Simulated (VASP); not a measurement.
# BaF2 (Fm-3m) in VASP: notebook, part 2 of 2

VASP 6.6.1. Earlier steps stand in the parts before.

## 5. Single point, PBE (strain +3.0%)

The input, INCAR:

```
SYSTEM = BaF2
ALGO = Normal
EDIFF = 1E-6
ENCUT = 600
GGA = PE
GGA_COMPAT = .FALSE.
ISIF = 2
ISMEAR = 0
LASPH = .TRUE.
LCHARG = .FALSE.
LREAL = .FALSE.
LWAVE = .FALSE.
NBANDS = 19
NELM = 120
PREC = Accurate
SIGMA = 0.01
```

The input, KPOINTS:

```
k-points
0
G
  4 4 4
  0 0 0
```

The input, POSCAR:

```
BaF2
1.0
    0.0000000000      3.1900786849      3.1900786849
    3.1900786849      0.0000000000      3.1900786849
    3.1900786849      3.1900786849      0.0000000000
Ba F
1 2
Direct
    0.0000000000      0.0000000000      0.0000000000
    0.2500000000      0.2500000000      0.2500000000
    0.7500000000      0.7500000000      0.7500000000
```

Potentials or basis: VASP PAW PBE potentials, release 64 (Ba_sv, F).

The run is started by

```
cat potpaw_PBE.64/Ba_sv/POTCAR potpaw_PBE.64/F/POTCAR > POTCAR
mpirun -np 1 vasp_std > vasp.out
```

OUTCAR:

```text
SYSTEM = BaF2
   EDIFF = 1E-6
   ENCUT = 600
   GGA = PE
   ISIF = 2
   ISMEAR = 0
   LASPH = .TRUE.
   LREAL = .FALSE.
   NELM = 120
   PREC = Accurate

 ion  position               nearest neighbor table
   1  0.000  0.000  0.000-   3 2.76   3 2.76   3 2.76   2 2.76   3 2.76   2 2.76   2 2.76   2 2.76

   2  0.250  0.250  0.250-   1 2.76   1 2.76   1 2.76   1 2.76
   3  0.750  0.750  0.750-   1 2.76   1 2.76   1 2.76   1 2.76

  LATTYP: Found a face centered cubic cell.
 ALAT       =     6.3801573698

  Lattice vectors:

 A1 = (   0.0000000000,   3.1900786849,   3.1900786849)
 A2 = (   3.1900786849,   0.0000000000,   3.1900786849)
 A3 = (   3.1900786849,   3.1900786849,   0.0000000000)

Analysis of symmetry for initial positions (statically):
=====================================================================
 Subroutine PRICEL returns:
 Original cell was already a primitive cell.

 Routine SETGRP: Setting up the symmetry group for a
 face centered cubic supercell.

 Subroutine GETGRP returns: Found 48 space group operations
 (whereof 48 operations were pure point group operations)
 out of a pool of 48 trial point group operations.

The static configuration has the point symmetry O_h .

Analysis of symmetry for dynamics (positions and initial velocities):
=====================================================================
 Subroutine PRICEL returns:
 Original cell was already a primitive cell.

 Routine SETGRP: Setting up the symmetry group for a
 face centered cubic supercell.

 Subroutine GETGRP returns: Found 48 space group operations
 (whereof 48 operations were pure point group operations)
 out of a pool of 48 trial point group operations.

The dynamic configuration has the point symmetry O_h .

 Subroutine INISYM returns: Found 48 space group operations
 (whereof 48 operations are pure point group operations),
 and found     1 'primitive' translations

----------------------------------------------------------------------------------------

                                     Primitive cell

  volume of cell :      64.9283

  direct lattice vectors                    reciprocal lattice vectors
     0.000000000  3.190078685  3.190078685    -0.156735946  0.156735946  0.156735946
     3.190078685  0.000000000  3.190078685     0.156735946 -0.156735946  0.156735946
     3.190078685  3.190078685  0.000000000     0.156735946  0.156735946 -0.156735946

  length of vectors
     4.511452541  4.511452541  4.511452541     0.271474622  0.271474622  0.271474622

  position of ions in fractional coordinates (direct lattice)
     0.000000000  0.000000000  0.000000000
     0.250000000  0.250000000  0.250000000
     0.750000000  0.750000000  0.750000000

  ion indices of the primitive-cell ions
   primitive index   ion index
                 1           1
                 2           2
                 3           3

----------------------------------------------------------------------------------------

 KPOINTS: k-points

Automatic generation of k-mesh.
 Grid dimensions read from file:
 generate k-points for:    4    4    4

 Generating k-lattice:

  Cartesian coordinates                     Fractional coordinates (reciprocal lattice)
    -0.039183986  0.039183986  0.039183986     0.250000000  0.000000000  0.000000000
     0.039183986 -0.039183986  0.039183986     0.000000000  0.250000000  0.000000000
     0.039183986  0.039183986 -0.039183986     0.000000000  0.000000000  0.250000000

  Length of vectors
     0.067868655  0.067868655  0.067868655

  Shift w.r.t. Gamma in fractional coordinates (k-lattice)
     0.000000000  0.000000000  0.000000000

 Subroutine IBZKPT returns following result:
 ===========================================

 Found      8 irreducible k-points:

 Following reciprocal coordinates:
            Coordinates               Weight
  0.000000  0.000000  0.000000      1.000000
  0.250000  0.000000  0.000000      8.000000
  0.500000  0.000000  0.000000      4.000000
  0.250000  0.250000  0.000000      6.000000
  0.500000  0.250000  0.000000     24.000000
 -0.250000  0.250000  0.000000     12.000000
  0.500000  0.500000  0.000000      3.000000
 -0.250000  0.500000  0.250000      6.000000
   k-points           NKPTS =      8   k-points in BZ     NKDIM =      8   number of bands    NBANDS=     19
   number of dos      NEDOS =    301   number of ions     NIONS =      3
   total plane-waves  NPLWV =  46656
   dimension x,y,z NGX =    36 NGY =   36 NGZ =   36
   dimension x,y,z NGXF=    72 NGYF=   72 NGZF=   72
   ions per type =               1   2
   NGX,Y,Z   is equivalent  to a cutoff of  13.27, 13.27, 13.27 a.u.
   NGXF,Y,Z  is equivalent  to a cutoff of  26.53, 26.53, 26.53 a.u.
 SYSTEM =  BaF2
   PREC   = accura    normal or accurate (medium, high low for compatibility)
   ISTART =      0    job   : 0-new  1-cont  2-samecut
   ICHARG =      2    charge: 1-file 2-atom 10-const
   ISPIN  =      1    spin polarized calculation?
   LNONCOLLINEAR =      F non collinear calculations
   LSORBIT =      F    spin-orbit coupling
   LASPH  =      T    aspherical Exc in radial PAW
   ENCUT  =  600.0 eV  44.10 Ry    6.64 a.u.   9.01  9.01  9.01*2*pi/ulx,y,z
   NELM   =    120;   NELMIN=  2; NELMDL= -5     # of ELM steps
   EDIFF  = 0.1E-05   stopping-criterion for ELM
   LREAL  =      F    real-space projection
   EDIFFG = 0.1E-04   stopping-criterion for IOM
   NSW    =      0    number of steps for IOM
   IBRION =     -1    ionic relax: 0-MD 1-quasi-New 2-CG
   NFREE  =      0    steps in history (QN), initial steepest desc. (CG)
   ISIF   =      2    stress and relaxation
   ISYM   =      2    0-nonsym 1-usesym 2-fastsym
   POTIM  = 0.5000    time-step for ionic-motion
   TEBEG  =    0.0;   TEEND  =   0.0 temperature during run
   PSTRESS=    0.0 pullay stress
   NELECT =      24.0000    total number of electrons
   NUPDOWN=      -1.0000    fix difference up-down
   EMIN   =  10.00;   EMAX   =-10.00  energy-range for DOS
   EFERMI =   0.00;   METHOD = LEGACY
   ISMEAR =     0;   SIGMA  =   0.01  broadening in eV -4-tet -1-fermi 0-gaus
   EFERMI_NEDOS =   21; number of points for ismear=-14 and -15
   IALGO  =     38    algorithm
   IMIX   =      4    mixing-type and parameters
     AMIX     =   0.40;   BMIX     =  1.00
     AMIX_MAG =   1.60;   BMIX_MAG =  1.00
  volume/ion in A,a.u.               =      21.64       146.05
  Fermi-wavevector in a.u.,A,eV,Ry     =   1.174899  2.220237 18.781313  1.380388
  Thomas-Fermi vector in A             =   2.311288
   LORBIT       =      0    0 simple, 1 ext, 2 COOP (PROOUT), +10 PAW based schemes
   GGA     = PE    functional components
   LHFCALC =     F    Hartree Fock is set to
   AEXX    =    0.0000 exact exchange contribution
   IVDW    =     0    specifies the selected vdW correction
   LEPSILON=     F    determine dielectric tensor
   LRPA    =     F    only Hartree local field effects (RPA)
 non-spin polarized calculation
 Gauss-broadening in eV      SIGMA  =   0.01
  energy-cutoff  :      600.00
  volume of cell :       64.93
 maximum number of plane-waves:      2200
   NGX = 17   NGY = 17   NGZ = 17

 number of electron      24.0000004 magnetization

 Free energy of the ion-electron system (eV)
  ---------------------------------------------------
  ext. energy  EPLUGINS =         0.00000000
  ---------------------------------------------------
  free energy    TOTEN  =       -17.11515168 eV

  energy without entropy =      -17.11515168  energy(sigma->0) =      -17.11515168

 E-fermi :  -2.2614     XC(G=0):  -8.3145

 val. band max:       -2.3957147041   @ k =  -0.2500   0.2500   0.0000
 cond. band min:       3.9969221372   @ k =   0.0000   0.0000   0.0000
 fundamental gap:      6.3926368412
 Fermi energy:        -2.2614392204

 k-point     1 :       0.0000    0.0000    0.0000
  band No.  band energies     occupation
      1     -25.7606      2.00000
      2     -21.2400      2.00000
      3     -21.2053      2.00000
      4     -10.6917      2.00000
      5     -10.6917      2.00000
      6     -10.6917      2.00000
[... 11 lines left out ...]
     18       8.3181      0.00000
     19      12.4753      0.00000
[... 133 lines left out ...]
 k-point     8 :      -0.2500    0.5000    0.2500
  band No.  band energies     occupation
      1     -25.5938      2.00000
      2     -21.3764      2.00000
      3     -21.3764      2.00000
      4     -10.9742      2.00000
      5     -10.7774      2.00000
      6     -10.7774      2.00000
[... 11 lines left out ...]
     18      11.2838      0.00000
     19      11.7773      0.00000

------------------------ aborting loop because EDIFF is reached ----------------------------------------

  FORCE on cell =-STRESS in cart. coord.  units (eV):
  Direction    XX          YY          ZZ          XY          YZ          ZX
  --------------------------------------------------------------------------------------
  -------------------------------------------------------------------------------------
  Total       -0.9345207     -0.9345207     -0.9345207     -0.0000000      0.0000000     -0.0000000
  in kB      -23.0603197    -23.0603197    -23.0603197     -0.0000000      0.0000000     -0.0000000
  external PRESSURE =     -23.0603197 kB  Pullay stress =       0.0000000 kB

 VOLUME and BASIS-vectors are now :
 -----------------------------------------------------------------------------
  energy-cutoff  :      600.00
  volume of cell :       64.93
      direct lattice vectors                 reciprocal lattice vectors
     0.000000000  3.190078685  3.190078685    -0.156735946  0.156735946  0.156735946
     3.190078685  0.000000000  3.190078685     0.156735946 -0.156735946  0.156735946
     3.190078685  3.190078685  0.000000000     0.156735946  0.156735946 -0.156735946

 POSITION                                       TOTAL-FORCE (eV/Angst)
 -----------------------------------------------------------------------------------
      0.00000      0.00000      0.00000        -0.000000      0.000000     -0.000000
      1.59504      1.59504      1.59504        -0.000000     -0.000000     -0.000000
      4.78512      4.78512      4.78512         0.000000      0.000000      0.000000
 -----------------------------------------------------------------------------------
    total drift:                                0.000000      0.000000      0.000000

  FREE ENERGIE OF THE ION-ELECTRON SYSTEM (eV)
  ---------------------------------------------------
  free  energy   TOTEN  =       -17.1151516803 eV

  energy  without entropy=      -17.1151516803  energy(sigma->0) =      -17.11515168
```

OSZICAR:

```text
N       E                     dE             d eps       ncg     rms          rms(c)
DAV:   1     0.160100729490E+03    0.16010E+03   -0.13668E+04   304   0.130E+03
DAV:   2    -0.106169644561E+02   -0.17072E+03   -0.16611E+03   383   0.273E+02
DAV:   3    -0.188150184175E+02   -0.81981E+01   -0.81683E+01   370   0.615E+01
DAV:   4    -0.189332185539E+02   -0.11820E+00   -0.11811E+00   382   0.687E+00
DAV:   5    -0.189354186296E+02   -0.22001E-02   -0.22000E-02   345   0.698E-01    0.828E+00
DAV:   6    -0.171086708485E+02    0.18267E+01   -0.81630E+00   313   0.202E+01    0.388E+00
DAV:   7    -0.170881111226E+02    0.20560E-01   -0.22901E-01   336   0.384E+00    0.199E+00
DAV:   8    -0.171048672546E+02   -0.16756E-01   -0.68592E-02   326   0.282E+00    0.262E-01
DAV:   9    -0.171116926097E+02   -0.68254E-02   -0.76300E-03   344   0.612E-01    0.142E-01
DAV:  10    -0.171151253028E+02   -0.34327E-02   -0.33140E-03   324   0.365E-01    0.335E-02
DAV:  11    -0.171151210689E+02    0.42340E-05   -0.72961E-05   359   0.640E-02    0.163E-02
DAV:  12    -0.171151512864E+02   -0.30217E-04   -0.38599E-05   324   0.433E-02    0.362E-03
DAV:  13    -0.171151516803E+02   -0.39396E-06   -0.67934E-07   305   0.618E-03
   1 F= -.17115152E+02 E0= -.17115152E+02  d E =-.526674E-81
```

Wall time 18 s (1 thread of Intel Xeon 6975P-C (Granite Rapids), shared host); peak memory 0.2 GiB.

What came out:

| Quantity | Value |
| --- | --- |
| Free energy | -17.1152 eV |
| Pressure | -2.3 GPa |
| Band gap on the k mesh | 6.39 eV (least direct gap 6.43 eV) |

Caveat: the k points lie up to 0.43 Å⁻¹ apart; the cell differs from its parent crystal (strain +3.0%); spin-orbit coupling is left out, which moves the levels of the heavy elements. A k mesh can miss the band edges.

## 6. Single point, PBE (strain +4.0%)

The input, INCAR:

```
SYSTEM = BaF2
  PREC = Accurate
  ENCUT = 600
  EDIFF = 1E-6
  ISMEAR = 0
  SIGMA = 0.01
  LREAL = .FALSE.
  LASPH = .TRUE.
  NELM = 120
  ALGO = Normal
  ISIF = 2
  LWAVE = .FALSE.
  LCHARG = .FALSE.
  GGA = PE
  NBANDS = 19
  GGA_COMPAT = .FALSE.
```

The input, KPOINTS:

```
Automatic mesh
0
G
  4 4 4
  0 0 0
```

The input, POSCAR:

```
BaF2
1.0
    0.0000000000      3.2210503226      3.2210503226
    3.2210503226      0.0000000000      3.2210503226
    3.2210503226      3.2210503226      0.0000000000
Ba F
1 2
Direct
    0.0000000000      0.0000000000      0.0000000000
    0.2500000000      0.2500000000      0.2500000000
    0.7500000000      0.7500000000      0.7500000000
```

Potentials or basis: VASP PAW PBE potentials, release 64 (Ba_sv, F).

The run is started by

```
cat potpaw_PBE.64/Ba_sv/POTCAR potpaw_PBE.64/F/POTCAR > POTCAR
mpirun -np 1 vasp_std > vasp.out
```

Run time: 17 s. Hardware: 1 thread of Intel Xeon 6975P-C (Granite Rapids), shared host; peak memory 0.2 GiB.

It converged, with:

| Quantity | Value |
| --- | --- |
| Free energy | -17.0839 eV |
| Pressure | -3.5 GPa |
| Band gap on the k mesh | 6.27 eV (least direct gap 6.30 eV) |

Levels at points of the mesh, in eV from the valence-band top:
```
           k point  band 8  band 9  band 10  band 11  band 12  band 13  band 14  band 15  band 16  band 17
(0.00, 0.00, 0.00)   -1.18   -1.18    -0.03    -0.03    -0.03     6.27     8.73     8.73    10.49    10.49
(0.50, 0.00, 0.00)   -0.83   -0.54    -0.33    -0.16    -0.16     8.43     8.69     8.69     9.31    10.72
(0.50, 0.50, 0.00)   -0.37   -0.37    -0.23    -0.23    -0.04     7.01     8.43     9.96    11.04    11.04
```

Caveat: the k points lie up to 0.42 Å⁻¹ apart; the cell differs from its parent crystal (strain +4.0%); spin-orbit coupling is left out, which moves the levels of the heavy elements. A k mesh can miss the band edges.

## 7. Overview

```tsv
cell	gap on the mesh (eV)	pressure (GPa)
a = 4.336 Å, angles 60.0°, 3 atoms	6.91	4.6
a = 4.424 Å, angles 60.0°, 3 atoms	6.65	0.6
a = 4.468 Å, angles 60.0°, 3 atoms	6.52	-1.0
a = 4.511 Å, angles 60.0°, 3 atoms	6.39	-2.3
a = 4.555 Å, angles 60.0°, 3 atoms	6.27	-3.5
```

Alike in all rows: task single point; level PBE; potentials or basis VASP PAW PBE potentials, release 64 (Ba_sv, F); no spin polarisation; k mesh 4 × 4 × 4; cutoff (eV) 600; smearing gaussian 0.01 eV.

Caveats: all runs use coarse meshes; spin-orbit coupling is left out, which moves the levels of the heavy elements.

Absolute energies hang on the potentials; compare differences alone.
